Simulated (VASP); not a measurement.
# B4Rh (Pm-3m) in VASP: notebook

The runs below take B4Rh through single point, relaxation of cell and atoms, with PBE.

Everything below comes from runs of VASP 6.6.1. Logs are shortened: lines on timing, memory, paths and dates and some standing lists are left out, and cuts for length are marked.

## (1) The cell of the first run

It takes space group Pm-3m (No. 221, cubic). The conventional cell has a = 3.490 Å, b = 3.490 Å, c = 3.490 Å, α = 90.00°, β = 90.00°, γ = 90.00°. Within 2.3 Å of B (site symmetry 4/mmm) lie 2 B at 1.74 Å. Within 2.3 Å of B (site symmetry m-3m) lie 6 B at 1.74 Å. Rh (site symmetry m-3m) has 20 B at 2.47 to 3.02 Å within 3.3 Å.

The cell was generated, and may not be a known phase.

## (2) Single point, PBE

Contents of INCAR:

```
ALGO = Normal
EDIFF = 1E-6
ENCUT = 500
GGA = PE
GGA_COMPAT = False
ISIF = 2
ISMEAR = 0
LASPH = True
LCHARG = False
LREAL = False
LWAVE = False
NBANDS = 22
NELM = 120
PREC = Accurate
SIGMA = 0.1
```

Contents of KPOINTS:

```
k-points
0
Gamma
  6 6 6
```

Contents of POSCAR:

```
B4Rh
1.0
    3.4898622589      0.0000000000      0.0000000000
    0.0000000000      3.4898622589      0.0000000000
    0.0000000000      0.0000000000      3.4898622589
B Rh
4 1
Direct
    0.5000000000      0.0000000000      0.0000000000
    0.0000000000      0.5000000000      0.0000000000
    0.0000000000      0.0000000000      0.5000000000
    0.0000000000      0.0000000000      0.0000000000
    0.5000000000      0.5000000000      0.5000000000
```

Potentials or basis: VASP PAW PBE potentials, release 64 (B, Rh_pv).

Run with:

```
$ cat potpaw_PBE.64/B/POTCAR potpaw_PBE.64/Rh_pv/POTCAR > POTCAR
$ mpirun -np 1 vasp_std > vasp.out
```

OUTCAR:

```text
EDIFF = 1E-6
   ENCUT = 500
   GGA = PE
   ISIF = 2
   ISMEAR = 0
   LASPH = True
   LREAL = False
   NELM = 120
   PREC = Accurate

 ion  position               nearest neighbor table
   1  0.500  0.000  0.000-   4 1.74   4 1.74   5 2.47   5 2.47   5 2.47   5 2.47
   2  0.000  0.500  0.000-   4 1.74   4 1.74   5 2.47   5 2.47   5 2.47   5 2.47
   3  0.000  0.000  0.500-   4 1.74   4 1.74   5 2.47   5 2.47   5 2.47   5 2.47
   4  0.000  0.000  0.000-   1 1.74   2 1.74   3 1.74   3 1.74   2 1.74   1 1.74
   5  0.500  0.500  0.500-   1 2.47   2 2.47   3 2.47   1 2.47   2 2.47   1 2.47   3 2.47   1 2.47
                             2 2.47   3 2.47   2 2.47   3 2.47

  LATTYP: Found a simple cubic cell.
 ALAT       =     3.4898622589

  Lattice vectors:

 A1 = (   3.4898622589,   0.0000000000,   0.0000000000)
 A2 = (   0.0000000000,   3.4898622589,   0.0000000000)
 A3 = (   0.0000000000,   0.0000000000,   3.4898622589)

Analysis of symmetry for initial positions (statically):
=====================================================================
 Subroutine PRICEL returns:
 Original cell was already a primitive cell.

 Routine SETGRP: Setting up the symmetry group for a
 simple cubic supercell.

 Subroutine GETGRP returns: Found 48 space group operations
 (whereof 48 operations were pure point group operations)
 out of a pool of 48 trial point group operations.

The static configuration has the point symmetry O_h .

Analysis of symmetry for dynamics (positions and initial velocities):
=====================================================================
 Subroutine PRICEL returns:
 Original cell was already a primitive cell.

 Routine SETGRP: Setting up the symmetry group for a
 simple cubic supercell.

 Subroutine GETGRP returns: Found 48 space group operations
 (whereof 48 operations were pure point group operations)
 out of a pool of 48 trial point group operations.

The dynamic configuration has the point symmetry O_h .

 Subroutine INISYM returns: Found 48 space group operations
 (whereof 48 operations are pure point group operations),
 and found     1 'primitive' translations

----------------------------------------------------------------------------------------

                                     Primitive cell

  volume of cell :      42.5035

[... 88 lines left out ...]
   NELM   =    120;   NELMIN=  2; NELMDL= -5     # of ELM steps
   EDIFF  = 0.1E-05   stopping-criterion for ELM
   LREAL  =      F    real-space projection
   EDIFFG = 0.1E-04   stopping-criterion for IOM
   NSW    =      0    number of steps for IOM
   IBRION =     -1    ionic relax: 0-MD 1-quasi-New 2-CG
   NFREE  =      0    steps in history (QN), initial steepest desc. (CG)
   ISIF   =      2    stress and relaxation
   ISYM   =      2    0-nonsym 1-usesym 2-fastsym
   POTIM  = 0.5000    time-step for ionic-motion
   TEBEG  =    0.0;   TEEND  =   0.0 temperature during run
   PSTRESS=    0.0 pullay stress
   NELECT =      27.0000    total number of electrons
   NUPDOWN=      -1.0000    fix difference up-down
   EMIN   =  10.00;   EMAX   =-10.00  energy-range for DOS
   EFERMI =   0.00;   METHOD = LEGACY
   ISMEAR =     0;   SIGMA  =   0.10  broadening in eV -4-tet -1-fermi 0-gaus
   EFERMI_NEDOS =   21; number of points for ismear=-14 and -15
   IALGO  =     38    algorithm
   IMIX   =      4    mixing-type and parameters
     AMIX     =   0.40;   BMIX     =  1.00
     AMIX_MAG =   1.60;   BMIX_MAG =  1.00
  volume/ion in A,a.u.               =       8.50        57.37
  Fermi-wavevector in a.u.,A,eV,Ry     =   1.407304  2.659418 26.946385  1.980503
  Thomas-Fermi vector in A             =   2.529576
   LORBIT       =      0    0 simple, 1 ext, 2 COOP (PROOUT), +10 PAW based schemes
   GGA     = PE    functional components
   LHFCALC =     F    Hartree Fock is set to
   AEXX    =    0.0000 exact exchange contribution
   IVDW    =     0    specifies the selected vdW correction
   LEPSILON=     F    determine dielectric tensor
   LRPA    =     F    only Hartree local field effects (RPA)
 non-spin polarized calculation
 Gauss-broadening in eV      SIGMA  =   0.10
  energy-cutoff  :      500.00
  volume of cell :       42.50
 maximum number of plane-waves:      1108
 NGX is ok and might be reduce to    28

 number of electron      26.9999992 magnetization

 Free energy of the ion-electron system (eV)
  ---------------------------------------------------
  ext. energy  EPLUGINS =         0.00000000
  ---------------------------------------------------
  free energy    TOTEN  =       -28.04269075 eV

  energy without entropy =      -28.03347683  energy(sigma->0) =      -28.03808379

 E-fermi :   9.1594     XC(G=0): -12.6639

 val. band max:        9.0662582966   @ k =   0.3333   0.1667   0.0000
 cond. band min:       9.2119928597   @ k =   0.1667   0.1667   0.0000
 fundamental gap:      0.1457345632
 Fermi energy:         9.1593838212

 k-point     1 :       0.0000    0.0000    0.0000
  band No.  band energies     occupation
      1     -37.3871      2.00000
      2     -37.3871      2.00000
      3     -37.3871      2.00000
      4      -6.0677      2.00000
      5       2.1384      2.00000
      6       2.1384      2.00000
[... 489 lines left out ...]
     21      16.0527      0.00000
     22      19.7927      0.00000

------------------------ aborting loop because EDIFF is reached ----------------------------------------

  FORCE on cell =-STRESS in cart. coord.  units (eV):
  Direction    XX          YY          ZZ          XY          YZ          ZX
  --------------------------------------------------------------------------------------
  -------------------------------------------------------------------------------------
  Total        0.0856891      0.0856891      0.0856891     -0.0000000     -0.0000000     -0.0000000
  in kB        3.2300668      3.2300668      3.2300668     -0.0000000     -0.0000000     -0.0000000
  external PRESSURE =       3.2300668 kB  Pullay stress =       0.0000000 kB

 VOLUME and BASIS-vectors are now :
 -----------------------------------------------------------------------------
  energy-cutoff  :      500.00
  volume of cell :       42.50
      direct lattice vectors                 reciprocal lattice vectors
     3.489862259  0.000000000  0.000000000     0.286544260  0.000000000  0.000000000
     0.000000000  3.489862259  0.000000000     0.000000000  0.286544260  0.000000000
     0.000000000  0.000000000  3.489862259     0.000000000  0.000000000  0.286544260

 POSITION                                       TOTAL-FORCE (eV/Angst)
 -----------------------------------------------------------------------------------
      1.74493      0.00000      0.00000         0.000000      0.000000      0.000000
      0.00000      1.74493      0.00000         0.000000      0.000000      0.000000
      0.00000      0.00000      1.74493         0.000000      0.000000      0.000000
      0.00000      0.00000      0.00000         0.000000      0.000000      0.000000
      1.74493      1.74493      1.74493         0.000000      0.000000      0.000000
 -----------------------------------------------------------------------------------
    total drift:                                0.000000      0.000000      0.000000

  FREE ENERGIE OF THE ION-ELECTRON SYSTEM (eV)
  ---------------------------------------------------
  free  energy   TOTEN  =       -28.0426907510 eV

  energy  without entropy=      -28.0334768330  energy(sigma->0) =      -28.03808379
```

OSZICAR:

```text
N       E                     dE             d eps       ncg     rms          rms(c)
DAV:   1     0.177910161137E+03    0.17791E+03   -0.14748E+04   880   0.119E+03
DAV:   2    -0.248515710440E+02   -0.20276E+03   -0.19442E+03  1048   0.326E+02
DAV:   3    -0.313317006863E+02   -0.64801E+01   -0.63613E+01  1042   0.570E+01
DAV:   4    -0.313912174557E+02   -0.59517E-01   -0.59461E-01  1014   0.540E+00
DAV:   5    -0.313917830296E+02   -0.56557E-03   -0.56554E-03  1018   0.546E-01    0.166E+01
DAV:   6    -0.341246853755E+02   -0.27329E+01   -0.77198E+01   958   0.524E+01    0.255E+01
DAV:   7    -0.282820551341E+02    0.58426E+01   -0.14475E+01   922   0.366E+01    0.468E+00
DAV:   8    -0.280516778468E+02    0.23038E+00   -0.26049E+00   952   0.104E+01    0.257E+00
DAV:   9    -0.280454697336E+02    0.62081E-02   -0.64765E-02   964   0.194E+00    0.119E+00
DAV:  10    -0.280426905073E+02    0.27792E-02   -0.13204E-02   980   0.713E-01    0.185E-01
DAV:  11    -0.280426944691E+02   -0.39618E-05   -0.42433E-04   984   0.145E-01    0.224E-02
DAV:  12    -0.280426913376E+02    0.31315E-05   -0.37897E-05  1050   0.333E-02    0.890E-03
DAV:  13    -0.280426907510E+02    0.58662E-06   -0.33868E-06   976   0.142E-02
   1 F= -.28042691E+02 E0= -.28038084E+02  d E =-.921392E-02
```

stdout:

```text
POSCAR found type information on POSCAR B Rh
 POSCAR found :  2 types and       5 ions
 scaLAPACK will be used
 LDA part: xc-table for (Slater+PW92), standard interpolation
 POSCAR, INCAR and KPOINTS ok, starting setup
 FFT: planning ... GRIDC
 FFT: planning ... GRID_SOFT
 FFT: planning ... GRID
 WAVECAR not read
 entering main loop
```

Wall time 33 s (1 thread of Intel Xeon 8259CL, shared host); peak memory 0.16 GiB.

Results:

```yaml
Free_energy: -28.0427 eV
Pressure: 0.3 GPa
Band_gap_on_the_k_mesh: zero (an odd number of electrons rules out a gap without spin polarisation)
```

Caveat: an odd number of electrons without spin polarisation forces a metal; a magnetic or distorted state may lie lower.

## (3) Relaxation of cell and atoms, PBE

This run uses another cell than the first one, of 9.06 Å³/atom.

Contents of INCAR:

```
PREC = Accurate
ENCUT = 500
EDIFF = 1E-7
ISMEAR = 0
SIGMA = 0.1
LREAL = F
LASPH = T
NELM = 120
ALGO = Normal
ISIF = 3
LWAVE = F
LCHARG = F
GGA = PE
IBRION = 2
NSW = 90
EDIFFG = -0.04
GGA_COMPAT = F
NELMIN = 4
```

Contents of KPOINTS:

```
Automatic mesh
0
Gamma
  6 6 6
```

POSCAR, as its differences from that of step 2:

```diff
@@ -2,5 +2,5 @@
 1.0
-    3.4898622589      0.0000000000      0.0000000000
-    0.0000000000      3.4898622589      0.0000000000
-    0.0000000000      0.0000000000      3.4898622589
+    3.5648434800      0.0000000000      0.0000000000
+    0.0000000000      3.5648434800      0.0000000000
+    0.0000000000      0.0000000000      3.5648434800
 B Rh
```

Potentials or basis: VASP PAW PBE potentials, release 64 (B, Rh_pv).

Run with:

```
$ cat potpaw_PBE.64/B/POTCAR potpaw_PBE.64/Rh_pv/POTCAR > POTCAR
$ mpirun -np 1 vasp_std > vasp.out
```

Wall time 77 s (1 thread of Intel Xeon 8259CL, shared host); peak memory 0.16 GiB.

Results (log left out):

```
Free energy                           : -28.0444 eV
Relaxed volume                        : 8.51 Å³/atom
Relaxed cell                          : a = 3.492 Å, b = 3.492 Å, c = 3.492 Å, α = 90.00°, β = 90.00°, γ = 90.00°
Space group after relaxing (to 0.1 Å) : Pm-3m (No. 221)
Energy gained by relaxing             : 19.8 meV/atom
Ionic steps                           : 3
Pressure after relaxing               : 0.0 GPa
Band gap on the k mesh                : zero (an odd number of electrons rules out a gap without spin polarisation)
```

The path:
```csv
step,energy change (eV),largest force (eV/Å),pressure (GPa),volume (Å³)
1,0.0000,0.0000,-10.93,45.30
2,-0.0765,0.0000,6.14,41.37
3,-0.0989,0.0000,0.02,42.57
```

Final structure:
```
B Rh
1.0
     3.49158    0.00000    0.00000
     0.00000    3.49158    0.00000
     0.00000    0.00000    3.49158
B Rh
4 1
Direct
  0.50000 0.00000 0.00000
  0.00000 0.50000 0.00000
  0.00000 0.00000 0.50000
  0.00000 0.00000 0.00000
  0.50000 0.50000 0.50000
```

Levels at points of the mesh, in eV from the Fermi level:
```csv
k point,band 11,band 12,band 13,band 14,band 15,band 16
"(0.00, 0.00, 0.00)",-2.34,-2.34,-0.11,1.27,1.27,2.78
"(0.50, 0.00, 0.00)",-1.85,-1.71,-1.71,-0.65,-0.34,-0.34
"(0.50, 0.50, 0.00)",-3.05,-1.76,-1.05,1.64,1.64,1.85
"(0.50, 0.50, 0.50)",-1.53,-1.53,-0.51,-0.51,-0.51,2.71
```

Caveat: an odd number of electrons without spin polarisation forces a metal; a magnetic or distorted state may lie lower.

The gap in the log of VASP goes by the Fermi energy; the results here count the filled bands.